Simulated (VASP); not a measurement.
# Ta3Cu in VASP: settings compared

Aim: see how the results for Ta3Cu move with the level of theory and the settings. Levels: PBEsol, r2SCAN. Tasks: single point.

Program: VASP 6.6.1. These are calculated values, not measurements. Logs are shortened: lines on timing, memory, paths and dates and some standing lists are left out, and cuts for length are marked.

### 1 The cell of the first run

Symmetry: I4/mmm, No. 139, tetragonal system. The conventional cell has a = 4.040 Å, b = 4.040 Å, c = 8.472 Å, α = 90.00°, β = 90.00°, γ = 90.00°. Ta (site symmetry 4/mmm) has 4 Cu at 2.86 Å and 8 Ta at 2.93 Å within 3.8 Å. Ta (site symmetry -4m2) has 8 Ta at 2.86 to 2.93 Å and 4 Cu at 2.93 Å within 3.8 Å. Cu (site symmetry 4/mmm) has 12 Ta at 2.86 to 2.93 Å within 3.8 Å.

### 2 Single point, PBEsol (17.28 Å³/atom)

Input file INCAR:

```
ALGO = Fast
EDIFF = 1E-6
ENCUT = 520
GGA = PS
ISIF = 2
ISMEAR = -1
LASPH = True
LCHARG = False
LREAL = False
LWAVE = False
NBANDS = 30
NELM = 100
PREC = Accurate
SIGMA = 0.05
```

Input file KPOINTS:

```
k-points
0
Gamma
  9 9 9
```

Input file POSCAR:

```
Ta3Cu
1.0
   -2.0197955131      2.0197955131      4.2360394877
    2.0197955131     -2.0197955131      4.2360394877
    2.0197955131      2.0197955131     -4.2360394877
Ta Cu
3 1
Direct
    0.5000000000      0.5000000000      0.0000000000
    0.2500000000      0.7500000000      0.5000000000
    0.7500000000      0.2500000000      0.5000000000
    0.0000000000      0.0000000000      0.0000000000
```

Potentials or basis: VASP PAW PBE potentials, release 64 (Ta_pv, Cu).

Run with:

```sh
> cat potpaw_PBE.64/Ta_pv/POTCAR potpaw_PBE.64/Cu/POTCAR > POTCAR
> mpirun -np 1 vasp_std > vasp.out
```

OUTCAR:

```text
EDIFF = 1E-6
   ENCUT = 520
   GGA = PS
   ISIF = 2
   ISMEAR = -1
   LASPH = True
   LREAL = False
   NELM = 100
   PREC = Accurate

 ion  position               nearest neighbor table
   1  0.500  0.500  0.000-   4 2.86   4 2.86   4 2.86   4 2.86   3 2.93   2 2.93   3 2.93   3 2.93
                             2 2.93   2 2.93   3 2.93   2 2.93
   2  0.250  0.750  0.500-   3 2.86   3 2.86   3 2.86   3 2.86   4 2.93   1 2.93   4 2.93   1 2.93
                             4 2.93   4 2.93   1 2.93   1 2.93
   3  0.750  0.250  0.500-   2 2.86   2 2.86   2 2.86   2 2.86   4 2.93   1 2.93   4 2.93   4 2.93
                             1 2.93   1 2.93   4 2.93   1 2.93
   4  0.000  0.000  0.000-   1 2.86   1 2.86   1 2.86   1 2.86   3 2.93   2 2.93   3 2.93   2 2.93
                             3 2.93   3 2.93   2 2.93   2 2.93

  LATTYP: Found a body centered tetragonal cell.
 ALAT       =     4.0395910262
 C/A-ratio  =     2.0972615595

  Lattice vectors:

 A1 = (  -2.0197955131,   2.0197955131,   4.2360394877)
 A2 = (   2.0197955131,  -2.0197955131,   4.2360394877)
 A3 = (   2.0197955131,   2.0197955131,  -4.2360394877)

Analysis of symmetry for initial positions (statically):
=====================================================================
 Subroutine PRICEL returns:
 Original cell was already a primitive cell.

 Routine SETGRP: Setting up the symmetry group for a
 body centered tetragonal supercell.

 Subroutine GETGRP returns: Found 16 space group operations
 (whereof 16 operations were pure point group operations)
 out of a pool of 16 trial point group operations.

The static configuration has the point symmetry D_4h.

Analysis of symmetry for dynamics (positions and initial velocities):
=====================================================================
 Subroutine PRICEL returns:
 Original cell was already a primitive cell.

 Routine SETGRP: Setting up the symmetry group for a
 body centered tetragonal supercell.

 Subroutine GETGRP returns: Found 16 space group operations
 (whereof 16 operations were pure point group operations)
 out of a pool of 16 trial point group operations.

The dynamic configuration has the point symmetry D_4h.

 Subroutine INISYM returns: Found 16 space group operations
 (whereof 16 operations are pure point group operations),
 and found     1 'primitive' translations

----------------------------------------------------------------------------------------

                                     Primitive cell

  volume of cell :      69.1249

  direct lattice vectors                    reciprocal lattice vectors
    -2.019795513  2.019795513  4.236039488     0.000000000  0.247549812  0.118034783
     2.019795513 -2.019795513  4.236039488     0.247549812  0.000000000  0.118034783
     2.019795513  2.019795513 -4.236039488     0.247549812  0.247549812  0.000000000

  length of vectors
     5.109126968  5.109126968  5.109126968     0.274250104  0.274250104  0.350088302

  position of ions in fractional coordinates (direct lattice)
     0.500000000  0.500000000  0.000000000
     0.250000000  0.750000000  0.500000000
     0.750000000  0.250000000  0.500000000
     0.000000000  0.000000000  0.000000000

  ion indices of the primitive-cell ions
   primitive index   ion index
                 1           1
                 2           2
                 3           3
                 4           4

----------------------------------------------------------------------------------------

 KPOINTS: k-points

Automatic generation of k-mesh.
 Grid dimensions read from file:
 generate k-points for:    9    9    9

 Generating k-lattice:

  Cartesian coordinates                     Fractional coordinates (reciprocal lattice)
     0.000000000  0.027505535  0.013114976     0.111111111  0.000000000  0.000000000
     0.027505535  0.000000000  0.013114976     0.000000000  0.111111111  0.000000000
     0.027505535  0.027505535  0.000000000     0.000000000  0.000000000  0.111111111

  Length of vectors
     0.030472234  0.030472234  0.038898700

  Shift w.r.t. Gamma in fractional coordinates (k-lattice)
     0.000000000  0.000000000  0.000000000

 Subroutine IBZKPT returns following result:
 ===========================================

 Found     75 irreducible k-points:

 Following reciprocal coordinates:
            Coordinates               Weight
  0.000000  0.000000  0.000000      1.000000
  0.111111  0.000000 -0.000000      8.000000
  0.222222  0.000000  0.000000      8.000000
  0.333333  0.000000  0.000000      8.000000
  0.444444  0.000000  0.000000      8.000000
  0.111111  0.111111 -0.000000      8.000000
[... 16 lines left out ...]
 -0.333333  0.333333  0.000000      4.000000
  0.444444  0.444444  0.000000      8.000000
 [... further k-points ...]
   k-points           NKPTS =     75   k-points in BZ     NKDIM =     75   number of bands    NBANDS=     30
   number of dos      NEDOS =    301   number of ions     NIONS =      4
   total plane-waves  NPLWV =  64000
   dimension x,y,z NGX =    40 NGY =   40 NGZ =   40
   dimension x,y,z NGXF=    80 NGYF=   80 NGZF=   80
   ions per type =               3   1
   NGX,Y,Z   is equivalent  to a cutoff of  13.02, 13.02, 13.02 a.u.
   NGXF,Y,Z  is equivalent  to a cutoff of  26.03, 26.03, 26.03 a.u.
 SYSTEM =  unknown system
   PREC   = accura    normal or accurate (medium, high low for compatibility)
   ISTART =      0    job   : 0-new  1-cont  2-samecut
   ICHARG =      2    charge: 1-file 2-atom 10-const
   ISPIN  =      1    spin polarized calculation?
   LNONCOLLINEAR =      F non collinear calculations
   LSORBIT =      F    spin-orbit coupling
   LASPH  =      T    aspherical Exc in radial PAW
   ENCUT  =  520.0 eV  38.22 Ry    6.18 a.u.   9.50  9.50  9.50*2*pi/ulx,y,z
   NELM   =    100;   NELMIN=  2; NELMDL= -5     # of ELM steps
   EDIFF  = 0.1E-05   stopping-criterion for ELM
   LREAL  =      F    real-space projection
   EDIFFG = 0.1E-04   stopping-criterion for IOM
   NSW    =      0    number of steps for IOM
   IBRION =     -1    ionic relax: 0-MD 1-quasi-New 2-CG
   NFREE  =      0    steps in history (QN), initial steepest desc. (CG)
   ISIF   =      2    stress and relaxation
   ISYM   =      2    0-nonsym 1-usesym 2-fastsym
   POTIM  = 0.5000    time-step for ionic-motion
   TEBEG  =    0.0;   TEEND  =   0.0 temperature during run
   PSTRESS=    0.0 pullay stress
   NELECT =      44.0000    total number of electrons
   NUPDOWN=      -1.0000    fix difference up-down
   EMIN   =  10.00;   EMAX   =-10.00  energy-range for DOS
   EFERMI =   0.00;   METHOD = LEGACY
   ISMEAR =    -1;   SIGMA  =   0.05  broadening in eV -4-tet -1-fermi 0-gaus
   EFERMI_NEDOS =   21; number of points for ismear=-14 and -15
   IALGO  =     68    algorithm
   IMIX   =      4    mixing-type and parameters
     AMIX     =   0.40;   BMIX     =  1.00
     AMIX_MAG =   1.60;   BMIX_MAG =  1.00
  volume/ion in A,a.u.               =      17.28       116.62
  Fermi-wavevector in a.u.,A,eV,Ry     =   1.408253  2.661213 26.982768  1.983177
  Thomas-Fermi vector in A             =   2.530430
   LORBIT       =      0    0 simple, 1 ext, 2 COOP (PROOUT), +10 PAW based schemes
   GGA     = PS    functional components
   LHFCALC =     F    Hartree Fock is set to
   AEXX    =    0.0000 exact exchange contribution
   IVDW    =     0    specifies the selected vdW correction
   LEPSILON=     F    determine dielectric tensor
   LRPA    =     F    only Hartree local field effects (RPA)
 non-spin polarized calculation
 RMM-DIIS sequential band-by-band and
  energy-cutoff  :      520.00
  volume of cell :       69.12
 maximum number of plane-waves:      1895
 NGX is ok and might be reduce to    40
   NGX = 19   NGY = 19   NGZ = 19

 number of electron      43.9999990 magnetization

 Free energy of the ion-electron system (eV)
  ---------------------------------------------------
  ext. energy  EPLUGINS =         0.00000000
  ---------------------------------------------------
  free energy    TOTEN  =       -41.18205216 eV

  energy without entropy =      -41.14745404  energy(sigma->0) =      -41.16475310

 E-fermi :   5.6466     XC(G=0): -12.5026

 val. band max:        5.6253074020   @ k =  -0.2222   0.3333   0.1111
 cond. band min:       5.6530558397   @ k =   0.3333   0.3333   0.1111
 fundamental gap:      0.0277484377
 Fermi energy:         5.6465586082

 k-point     1 :       0.0000    0.0000    0.0000
  band No.  band energies     occupation
      1     -28.9332      2.00000
      2     -28.7864      2.00000
      3     -28.7864      2.00000
      4     -28.6087      2.00000
      5     -28.6087      2.00000
      6     -28.4577      2.00000
[... 22 lines left out ...]
     29       9.8518      0.00000
     30      10.9123      0.00000

 k-point     2 :       0.1111    0.0000   -0.0000
  band No.  band energies     occupation
      1     -28.9278      2.00000
      2     -28.7753      2.00000
      3     -28.7710      2.00000
      4     -28.6322      2.00000
      5     -28.6012      2.00000
      6     -28.4254      2.00000
[... 22 lines left out ...]
     29      10.2076      0.00000
     30      10.5866      0.00000

 k-point     3 :       0.2222    0.0000    0.0000
  band No.  band energies     occupation
      1     -28.9014      2.00000
      2     -28.7682      2.00000
      3     -28.7484      2.00000
      4     -28.6294      2.00000
      5     -28.5753      2.00000
      6     -28.3736      2.00000
[... 22 lines left out ...]
     29       9.7865      0.00000
     30      10.4904      0.00000

 k-point     4 :       0.3333    0.0000    0.0000
  band No.  band energies     occupation
      1     -28.8635      2.00000
      2     -28.7735      2.00000
      3     -28.7213      2.00000
      4     -28.5769      2.00000
      5     -28.5241      2.00000
      6     -28.3399      2.00000
[... 22 lines left out ...]
     29       8.9172      0.00000
     30      10.5659      0.00000

 k-point     5 :       0.4444    0.0000    0.0000
  band No.  band energies     occupation
      1     -28.8639      2.00000
      2     -28.7077      2.00000
      3     -28.7067      2.00000
      4     -28.5425      2.00000
      5     -28.4576      2.00000
      6     -28.4431      2.00000
[... 22 lines left out ...]
     29       8.2014      0.00000
     30      10.7517      0.00000
[... 526 lines left out ...]
     29       9.6182      0.00000
     30       9.9630      0.00000

 k-point    22 :      -0.4444    0.3333   -0.0000
  band No.  band energies     occupation
      1     -29.0202      2.00000
      2     -28.8900      2.00000
      3     -28.8065      2.00000
      4     -28.6322      2.00000
      5     -28.5276      2.00000
      6     -28.2397      2.00000
[... 22 lines left out ...]
     29       9.2957      0.00000
     30       9.8788      0.00000

 k-point    23 :      -0.3333    0.3333    0.0000
  band No.  band energies     occupation
      1     -29.0227      2.00000
      2     -28.8602      2.00000
      3     -28.7306      2.00000
      4     -28.6287      2.00000
      5     -28.5559      2.00000
      6     -28.2524      2.00000
[... 22 lines left out ...]
     29       9.0606      0.00000
     30      10.4776      0.00000

 k-point    24 :       0.4444    0.4444    0.0000
  band No.  band energies     occupation
      1     -29.0390      2.00000
      2     -28.9281      2.00000
      3     -28.8687      2.00000
      4     -28.6315      2.00000
      5     -28.4974      2.00000
      6     -28.2206      2.00000
[... 22 lines left out ...]
     29       9.5458      0.00000
     30       9.5807      0.00000

 [... further k-points ...]

------------------------ aborting loop because EDIFF is reached ----------------------------------------

  FORCE on cell =-STRESS in cart. coord.  units (eV):
  Direction    XX          YY          ZZ          XY          YZ          ZX
  --------------------------------------------------------------------------------------
  -------------------------------------------------------------------------------------
  Total       -3.8487333     -3.8487333     -4.0115810      0.0000000      0.0000000     -0.0000000
  in kB      -89.2059038    -89.2059038    -92.9803876      0.0000000      0.0000000     -0.0000000
  external PRESSURE =     -90.4640651 kB  Pullay stress =       0.0000000 kB

 VOLUME and BASIS-vectors are now :
 -----------------------------------------------------------------------------
  energy-cutoff  :      520.00
  volume of cell :       69.12
      direct lattice vectors                 reciprocal lattice vectors
    -2.019795513  2.019795513  4.236039488     0.000000000  0.247549812  0.118034783
     2.019795513 -2.019795513  4.236039488     0.247549812  0.000000000  0.118034783
     2.019795513  2.019795513 -4.236039488     0.247549812  0.247549812  0.000000000

 POSITION                                       TOTAL-FORCE (eV/Angst)
 -----------------------------------------------------------------------------------
      0.00000      0.00000      4.23604         0.000000     -0.000000      0.000000
      2.01980      0.00000      2.11802         0.000000      0.000000     -0.000000
      0.00000      2.01980      2.11802        -0.000000      0.000000     -0.000000
      0.00000      0.00000      0.00000         0.000000     -0.000000      0.000000
 -----------------------------------------------------------------------------------
    total drift:                               -0.000000     -0.000000      0.000000

  FREE ENERGIE OF THE ION-ELECTRON SYSTEM (eV)
  ---------------------------------------------------
  free  energy   TOTEN  =       -41.1820521605 eV

  energy  without entropy=      -41.1474540395  energy(sigma->0) =      -41.16475310
```

It took 3.3 min on 1 thread of Intel Xeon 6975P-C (Granite Rapids), shared host; peak memory 0.33 GiB.

What came out:

* Free energy: -41.1821 eV
* Pressure: -9.0 GPa
* Band gap on the k mesh: zero (bands 22 and 23 overlap by 1.27 eV)

Caveat: the cell stands under tension; the PAW data sets were made with another functional, which shifts forces and pressure a little; spin-orbit coupling is left out, which moves the levels of the heavy elements.

### 3 Single point, PBEsol (atoms moved at random)

Input file INCAR:

```
SYSTEM = Ta3Cu
ALGO = Fast
EDIFF = 1E-7
ENCUT = 520
GGA = PS
ISIF = 2
ISMEAR = -1
LASPH = .True.
LCHARG = .False.
LREAL = .False.
LWAVE = .False.
NBANDS = 30
NELM = 100
PREC = Accurate
SIGMA = 0.05
```

Input file KPOINTS:

```
k-points
0
Gamma
  9 9 9
  0 0 0
```

Input file POSCAR:

```
Ta3Cu
1.0
   -2.0065070000      2.0065070000      4.2081700000
    2.0065070000     -2.0065070000      4.2081700000
    2.0065070000      2.0065070000     -4.2081700000
Ta Cu
3 1
Direct
    0.5018490000      0.4935900000     -0.0082050000
    0.2539650000      0.7497910000      0.4980540000
    0.7401210000      0.2482150000      0.4969300000
   -0.0005630000     -0.0013240000     -0.0062980000
```

Potentials or basis: VASP PAW PBE potentials, release 64 (Ta_pv, Cu).

Run with:

```sh
> cat potpaw_PBE.64/Ta_pv/POTCAR potpaw_PBE.64/Cu/POTCAR > POTCAR
> mpirun -np 1 vasp_std > vasp.out
```

OUTCAR:

```text
SYSTEM = Ta3Cu
   EDIFF = 1E-7
   ENCUT = 520
   GGA = PS
   ISIF = 2
   ISMEAR = -1
   LASPH = .True.
   LREAL = .False.
   NELM = 100
   PREC = Accurate

 ion  position               nearest neighbor table
   1  0.502  0.494  0.992-   4 2.82   4 2.83   3 2.84   4 2.84   4 2.86   2 2.89   3 2.90   2 2.91
                             2 2.92   2 2.92   3 2.93   3 2.96
   2  0.254  0.750  0.498-   3 2.80   3 2.84   3 2.84   3 2.87   1 2.89   4 2.89   4 2.91   1 2.91
                             4 2.91   4 2.91   1 2.92   1 2.92
   3  0.740  0.248  0.497-   2 2.80   2 2.84   1 2.84   2 2.84   4 2.86   2 2.87   4 2.88   1 2.90
                             1 2.93   4 2.93   1 2.96   4 2.96
   4  0.999  0.999  0.994-   1 2.82   1 2.83   1 2.84   1 2.86   3 2.86   3 2.88   2 2.89   2 2.91
                             2 2.91   2 2.91   3 2.93   3 2.96

  LATTYP: Found a body centered tetragonal cell.
 ALAT       =     4.0130140000
 C/A-ratio  =     2.0972615595

  Lattice vectors:

 A1 = (  -2.0065070000,   2.0065070000,   4.2081700000)
 A2 = (   2.0065070000,  -2.0065070000,   4.2081700000)
 A3 = (   2.0065070000,   2.0065070000,  -4.2081700000)

Analysis of symmetry for initial positions (statically):
[... 180 lines left out ...]
 val. band max:        5.8231961873   @ k =  -0.2222   0.2222  -0.4444
 cond. band min:       5.8254671144   @ k =   0.1111  -0.2222  -0.2222
 fundamental gap:      0.0022709271
 Fermi energy:         5.8245053913

 k-point     1 :       0.0000    0.0000    0.0000
  band No.  band energies     occupation
      1     -28.7488      2.00000
      2     -28.5959      2.00000
      3     -28.5917      2.00000
      4     -28.3939      2.00000
      5     -28.3833      2.00000
      6     -28.2295      2.00000
[... 781 lines left out ...]
     29      10.0451      0.00000
     30      10.8609      0.00000

 [... further k-points ...]

------------------------ aborting loop because EDIFF is reached ----------------------------------------

  FORCE on cell =-STRESS in cart. coord.  units (eV):
  Direction    XX          YY          ZZ          XY          YZ          ZX
  --------------------------------------------------------------------------------------
  -------------------------------------------------------------------------------------
  Total       -2.2330775     -2.5264067     -2.6028687     -0.0059363     -0.0906742     -0.0664081
  in kB      -52.7934139    -59.7281713    -61.5358526     -0.1403438     -2.1436778     -1.5699909
  external PRESSURE =     -58.0191459 kB  Pullay stress =       0.0000000 kB

 VOLUME and BASIS-vectors are now :
 -----------------------------------------------------------------------------
  energy-cutoff  :      520.00
  volume of cell :       67.77
      direct lattice vectors                 reciprocal lattice vectors
    -2.006507000  2.006507000  4.208170000     0.000000000  0.249189263  0.118816493
     2.006507000 -2.006507000  4.208170000     0.249189263  0.000000000  0.118816493
     2.006507000  2.006507000 -4.208170000     0.249189263  0.249189263  0.000000000

 POSITION                                       TOTAL-FORCE (eV/Angst)
 -----------------------------------------------------------------------------------
      1.97347      2.00662      0.01533         0.306416     -0.084331     -0.290204
      1.99423      0.00447      2.12808         0.086380     -0.224962     -0.010979
      0.01008      1.98411      2.06792        -0.361750      0.275104      0.436563
      1.99234      1.99540      4.22673        -0.031045      0.034189     -0.135380
 -----------------------------------------------------------------------------------
    total drift:                               -0.000163     -0.000123      0.000060

  FREE ENERGIE OF THE ION-ELECTRON SYSTEM (eV)
  ---------------------------------------------------
  free  energy   TOTEN  =       -41.2240128987 eV

  energy  without entropy=      -41.1887838219  energy(sigma->0) =      -41.20639836
```

stdout:

```text
POSCAR found type information on POSCAR TaCu
 POSCAR found :  2 types and       4 ions
 scaLAPACK will be used
 -----------------------------------------------------------------------------
|                                                                             |
|                                                                             |
|     You enforced a specific xc type in the INCAR file but a different       |
|     I HOPE YOU KNOW WHAT YOU ARE DOING!                                     |
|                                                                             |
 -----------------------------------------------------------------------------

 LDA part: xc-table for (Slater+PW92), standard interpolation
 POSCAR, INCAR and KPOINTS ok, starting setup
 FFT: planning ... GRIDC
 FFT: planning ... GRID_SOFT
 FFT: planning ... GRID
 WAVECAR not read
 entering main loop
```

Run time: 21 min. Hardware: 1 thread of Intel Xeon 6975P-C (Granite Rapids), shared host; peak memory 0.75 GiB.

What came out:

* Free energy: -41.2240 eV
* Pressure: -5.8 GPa
* Largest force: 0.630 eV/Å
* Band gap on the k mesh: zero (bands 22 and 23 overlap by 1.37 eV)

Forces on the atoms (eV/Å):
```
Ta   0.306 -0.084 -0.290
Ta   0.086 -0.225 -0.011
Ta  -0.362  0.275  0.437
Cu  -0.031  0.034 -0.135
```

Caveat: the cell differs from its parent crystal (atoms moved at random); the cell stands under tension; the PAW data sets were made with another functional, which shifts forces and pressure a little; spin-orbit coupling is left out, which moves the levels of the heavy elements.

(Continued in part 2 of 2.)
